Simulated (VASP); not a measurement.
Input of a VASP 6.6.1 run:

INCAR

```
PREC     = Accurate       # precision mode
ENCUT    = 560            # plane-wave cutoff, eV
EDIFF    = 1E-6           # SCF threshold, eV
ISMEAR   = 0              # smearing method
SIGMA    = 0.05           # smearing width, eV
LREAL    = False          # projectors in reciprocal space
LASPH    = True           # aspherical terms in the spheres
NELM     = 120            # most SCF steps
ALGO     = Normal         # electronic algorithm
ISIF     = 2              # what is computed and relaxed
LWAVE    = False          # write WAVECAR
LCHARG   = False          # write CHGCAR
GGA      = PS             # functional
NBANDS   = 37             # bands
GGA_COMPAT= False
```

The input KPOINTS:

```
Automatic mesh
0
Gamma
  8 8 8
```

File POSCAR:

```
BaRu3
1.0
    4.1570625373      0.0000000000      0.0000000000
    0.0000000000      4.1570625373      0.0000000000
    0.0000000000      0.0000000000      4.1570625373
Ba Ru
1 3
Direct
    0.0000000000      0.0000000000      0.0000000000
    0.0000000000      0.5000000000      0.5000000000
    0.5000000000      0.5000000000      0.0000000000
    0.5000000000      0.0000000000      0.5000000000
```

Potentials or basis: VASP PAW PBE potentials, release 64 (Ba_sv, Ru_sv).

The run is started by

```sh
$ cat potpaw_PBE.64/Ba_sv/POTCAR potpaw_PBE.64/Ru_sv/POTCAR > POTCAR
$ mpirun -np 1 vasp_std > vasp.out
```

**Question.** Estimate the band gap on the k mesh.

**Answer.** Zero (bands 29 and 30 overlap by 1.48 eV).

**Question.** Predict the pressure.

**Answer.** -3.2 GPa.

Caveat: the cell stands under tension; the PAW data sets were made with another functional, which shifts forces and pressure a little; spin-orbit coupling is left out, which moves the levels of the heavy elements.

Timing: the PBEsol single point behind this (4 atoms in its input) took 75 s (wall time) on one MPI rank of Intel Xeon Platinum 8488C (Sapphire Rapids). The host was shared with other jobs, which can slow a run.
